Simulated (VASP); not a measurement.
# Al12H3C in VASP: further runs, part 2 of 2

VASP 6.6.1. The steps go on from the part before.

**3. Single point, PBE**

Contents of INCAR:

```
SYSTEM = Al12H3C
ALGO = Normal
EDIFF = 1E-6
ENCUT = 520
GGA = PE
GGA_COMPAT = .FALSE.
ISIF = 2
ISMEAR = -1
LASPH = .TRUE.
LCHARG = .TRUE.
LELF = .TRUE.
LREAL = .FALSE.
LVHAR = .TRUE.
LWAVE = .FALSE.
NBANDS = 36
NELM = 120
NELMDL = -8
PREC = Accurate
SIGMA = 0.05
```

Contents of KPOINTS:

```
k-points
0
G
  3 3 1
  0 0 0
```

Contents of POSCAR:

```
Al12H3C
1.0
    5.7275650000      0.0000000000      0.0000000000
    2.8637820000      4.9602170000      0.0000000000
    0.0000000000      0.0000000000     16.6765370000
Al C H
12 1 3
Direct
    0.1666666208      0.1666667003      0.0599644878
    0.6666667081      0.1666667003      0.0599644878
    0.1666666712      0.6666665995      0.0599644878
    0.6666667585      0.6666665995      0.0599644878
   -0.1535097471      0.3285477228      0.1980310421
    0.3414118999      0.3312260331      0.2015095220
   -0.1849607832      0.8434304386      0.1916232369
    0.3414756597      0.8294395185      0.2013313076
    0.0120107274      0.0007122672      0.3442997188
    0.5537690322     -0.0275667375      0.3475947674
    0.0116680796      0.4889556243      0.3447119747
    0.5159253253      0.4932596699      0.3335261391
    0.2304842318      0.1415671935      0.4198853155
    1.0529938822     -0.2724644910      0.2677770571
    0.2302618112      0.2941381395      0.4608578508
    0.2107504878      0.0001078582      0.4609531943
```

Potentials or basis: VASP PAW PBE potentials, release 64 (Al, C, H).

On the command line:

```
cat potpaw_PBE.64/Al/POTCAR potpaw_PBE.64/C/POTCAR potpaw_PBE.64/H/POTCAR > POTCAR
mpirun -np 1 vasp_std > vasp.out
```

OUTCAR:

```text
SYSTEM = Al12H3C
   EDIFF = 1E-6
   ENCUT = 520
   GGA = PE
   ISIF = 2
   ISMEAR = -1
   LASPH = .TRUE.
   LREAL = .FALSE.
   NELM = 120
   NELMDL = -8
   PREC = Accurate

 ion  position               nearest neighbor table
   1  0.167  0.167  0.060-   5 2.80   2 2.86   4 2.86   3 2.86   3 2.86   2 2.86   4 2.86   8 2.89
                             6 2.90
   2  0.667  0.167  0.060-   7 2.72   6 2.86   5 2.86   1 2.86   4 2.86   3 2.86   3 2.86   4 2.86
                             1 2.86
   3  0.167  0.667  0.060-   7 2.80   4 2.86   1 2.86   2 2.86   2 2.86   1 2.86   4 2.86   6 2.89
                             8 2.89
   4  0.667  0.667  0.060-   7 2.73   5 2.85   8 2.86   3 2.86   1 2.86   2 2.86   2 2.86   3 2.86
                             1 2.86
   5  0.846  0.329  0.198-  12 2.79   1 2.80   6 2.84   8 2.85   4 2.85   2 2.86   7 2.87   7 2.87
                             8 2.88   6 2.89  11 2.93   9 2.93
   6  0.341  0.331  0.202-   7 2.76  12 2.76   5 2.84   8 2.85   2 2.86   8 2.87   5 2.89   3 2.89
                            11 2.89   1 2.90   7 2.98  10 3.02
   7  0.815  0.843  0.192-  14 1.73   2 2.72   4 2.73   8 2.76   6 2.76   3 2.80   5 2.87   5 2.87
                            10 2.91   6 2.98   8 2.98   9 3.10  11 3.10
   8  0.341  0.829  0.201-   7 2.76  12 2.76   5 2.85   6 2.85   4 2.86   6 2.87   5 2.88   9 2.89
                             1 2.89   3 2.89   7 2.98  10 3.02
[... 391 lines left out ...]
 [bands above 33 left out]

------------------------ aborting loop because EDIFF is reached ----------------------------------------

  FORCE on cell =-STRESS in cart. coord.  units (eV):
  Direction    XX          YY          ZZ          XY          YZ          ZX
  --------------------------------------------------------------------------------------
  -------------------------------------------------------------------------------------
  Total       -1.6856147     -0.6357473     -0.0570374      0.8712088     -0.0242456     -0.0410522
  in kB       -5.7002292     -2.1499012     -0.1928829      2.9461595     -0.0819912     -0.1388259
  external PRESSURE =      -2.6810044 kB  Pullay stress =       0.0000000 kB

 VOLUME and BASIS-vectors are now :
 -----------------------------------------------------------------------------
  energy-cutoff  :      520.00
  volume of cell :      473.78
      direct lattice vectors                 reciprocal lattice vectors
     5.727565000  0.000000000  0.000000000     0.174594265 -0.100802024  0.000000000
     2.863782000  4.960217000  0.000000000     0.000000000  0.201604083  0.000000000
     0.000000000  0.000000000 16.676537000     0.000000000  0.000000000  0.059964488

 POSITION                                       TOTAL-FORCE (eV/Angst)
 -----------------------------------------------------------------------------------
      1.43189      0.82670      1.00000        -0.039929      0.024745      0.172403
      4.29567      0.82670      1.00000         0.079542      0.187450     -0.115297
      2.86378      3.30681      1.00000         0.058951     -0.044094      0.071206
      5.72757      3.30681      1.00000        -0.110818     -0.159459     -0.123317
      5.78922      1.62967      3.30247         0.007545     -0.003915     -0.006422
      2.90402      1.64295      3.36048         0.009143     -0.004788      0.006353
[... 8 lines left out ...]
      2.16119      1.45899      7.68551        -0.001973      0.020192      0.022683
      1.20740      0.00054      7.68710        -0.013781     -0.008937      0.019848
 -----------------------------------------------------------------------------------
    total drift:                               -0.000160      0.000108     -0.000248

  FREE ENERGIE OF THE ION-ELECTRON SYSTEM (eV)
  ---------------------------------------------------
  free  energy   TOTEN  =       -60.8885732937 eV

  energy  without entropy=      -60.8461725751  energy(sigma->0) =      -60.86737293
```

OSZICAR:

```text
N       E                     dE             d eps       ncg     rms          rms(c)
DAV:   1     0.123985236958E+03    0.12399E+03   -0.13873E+04   360   0.874E+02
DAV:   2    -0.487358518845E+02   -0.17272E+03   -0.16500E+03   472   0.155E+02
DAV:   3    -0.652973077024E+02   -0.16561E+02   -0.16204E+02   520   0.438E+01
[... 17 lines left out ...]
DAV:  21    -0.608885127518E+02   -0.22106E-03   -0.45094E-05   424   0.267E-02    0.502E-03
DAV:  22    -0.608885597034E+02   -0.46952E-04   -0.13761E-05   432   0.146E-02    0.463E-03
DAV:  23    -0.608885681406E+02   -0.84371E-05   -0.21718E-06   460   0.535E-03    0.218E-03
DAV:  24    -0.608885728889E+02   -0.47483E-05   -0.99347E-07   352   0.408E-03    0.522E-04
DAV:  25    -0.608885732937E+02   -0.40482E-06   -0.22268E-07   356   0.189E-03
   1 F= -.60888573E+02 E0= -.60867373E+02  d E =-.424007E-01
```

stdout:

```text
POSCAR found type information on POSCAR AlC H
 POSCAR found :  3 types and      16 ions
 scaLAPACK will be used
 LDA part: xc-table for (Slater+PW92), standard interpolation
 POSCAR, INCAR and KPOINTS ok, starting setup
 FFT: planning ... GRIDC
 FFT: planning ... GRID_SOFT
 FFT: planning ... GRID
 WAVECAR not read
 entering main loop
```

Run time: 2.9 min. Hardware: 1 thread of Intel Xeon 8481C, shared host; peak memory 0.65 GiB.

What came out:

- Free energy: -60.8886 eV
- Largest force: 0.234 eV/Å
- Band gap on the k mesh: zero (an odd number of electrons rules out a gap without spin polarisation)

Forces in eV/Å, atoms in the order of the input:
```
Al  -0.040  0.025  0.172
Al   0.080  0.187 -0.115
Al   0.059 -0.044  0.071
Al  -0.111 -0.159 -0.123
Al   0.008 -0.004 -0.006
Al   0.009 -0.005  0.006
Al  -0.001  0.009 -0.002
Al   0.004  0.001  0.005
Al   0.014  0.005  0.002
Al   0.008 -0.013 -0.022
Al  -0.007  0.003  0.012
Al   0.001 -0.005 -0.004
C   -0.013 -0.006 -0.039
H    0.004 -0.004  0.000
H   -0.002  0.020  0.023
H   -0.014 -0.009  0.020
```

Caveat: the k points lie up to 0.42 Å⁻¹ apart, too coarse for converged energies and pressures of a metal; there is no dipole correction, which matters where the two faces differ.

**4. Single point, PBE**

Contents of INCAR:

```
PREC = Accurate
ENCUT = 520
EDIFF = 1E-6
ISMEAR = -1
SIGMA = 0.05
LREAL = False
LASPH = True
NELM = 120
ALGO = Normal
ISIF = 2
LWAVE = False
LCHARG = True
GGA = PE
LELF = True
LVHAR = True
NBANDS = 36
GGA_COMPAT = False
NELMDL = -8
```

Contents of KPOINTS:

```
regular mesh
0
Gamma
  3 3 1
```

Contents of POSCAR:

```
Al12H3C
1.0
    5.7275650000      0.0000000000      0.0000000000
    2.8637820000      4.9602170000      0.0000000000
    0.0000000000      0.0000000000     16.6765370000
Al C H
12 1 3
Direct
    0.1666666208      0.1666667003      0.0599644878
    0.6666667081      0.1666667003      0.0599644878
    0.1666666712      0.6666665995      0.0599644878
    0.6666667585      0.6666665995      0.0599644878
   -0.1350042741      0.3169133528      0.2032355398
    0.3586733459      0.3201253090      0.2065012658
   -0.1385186571      0.8208675145      0.1981302833
    0.3620072733      0.8171487255      0.2056804719
    0.0583641090     -0.0135433591      0.3477678849
    0.5660810221     -0.0462094703      0.3508431037
    0.0580349635      0.4429677169      0.3521046966
    0.5487117175      0.4705640902      0.3404586336
    0.2811421481      0.1177422278      0.4344032577
    0.9020921542     -0.2068137342      0.3333696318
    0.3009765432      0.2592628508      0.4750576813
    0.2599685400     -0.0276790310      0.4731307825
```

On the command line:

```
cat potpaw_PBE.64/Al/POTCAR potpaw_PBE.64/C/POTCAR potpaw_PBE.64/H/POTCAR > POTCAR
mpirun -np 1 vasp_std > vasp.out
```

Wall time 3.2 min (1 thread of Intel Xeon 8481C, shared host); peak memory 0.65 GiB.

The run converged. Its results:

```
Free energy            : -60.3814 eV
Largest force          : 0.415 eV/Å
Band gap on the k mesh : zero (an odd number of electrons rules out a gap without spin polarisation)
```

Forces in eV/Å, atoms in the order of the input:
```
Al   0.003  0.013  0.414
Al   0.000 -0.051  0.187
Al   0.084 -0.111  0.062
Al   0.090 -0.013  0.222
Al   0.021  0.004  0.015
Al   0.034  0.015 -0.037
Al  -0.007  0.025 -0.127
Al   0.017 -0.020 -0.029
Al  -0.056  0.045 -0.157
Al  -0.123  0.038 -0.203
Al  -0.085 -0.020 -0.114
Al  -0.038  0.017 -0.032
C    0.008  0.059 -0.092
H    0.155 -0.149 -0.013
H    0.005  0.042 -0.021
H   -0.108  0.106 -0.075
```

Levels at points of the mesh, in eV from the Fermi level:
```
           k point  band 19  band 20  band 21  band 22  band 23  band 24
(0.00, 0.00, 0.00)    -2.10    -1.75    -0.91    -0.66    -0.49     0.00
```

Caveat: the k points lie up to 0.42 Å⁻¹ apart, too coarse for converged energies and pressures of a metal; there is no dipole correction, which matters where the two faces differ.

**5. Overview**

```tsv
cell	gap on the mesh (eV)	largest force (eV/Å)
as given, atomic positions A	none	0.42
as given, atomic positions B	none	0.23
as given, atomic positions C	none	0.41
```

Alike in all rows: task single point; level PBE; potentials or basis VASP PAW PBE potentials, release 64 (Al, C, H); no spin polarisation; k mesh 3 × 3 × 1; cutoff (eV) 520; smearing fermi-dirac 0.05 eV.

Caveats: all runs use coarse meshes; there is no dipole correction, which matters where the two faces differ.

Absolute energies hang on the potentials; compare differences alone.
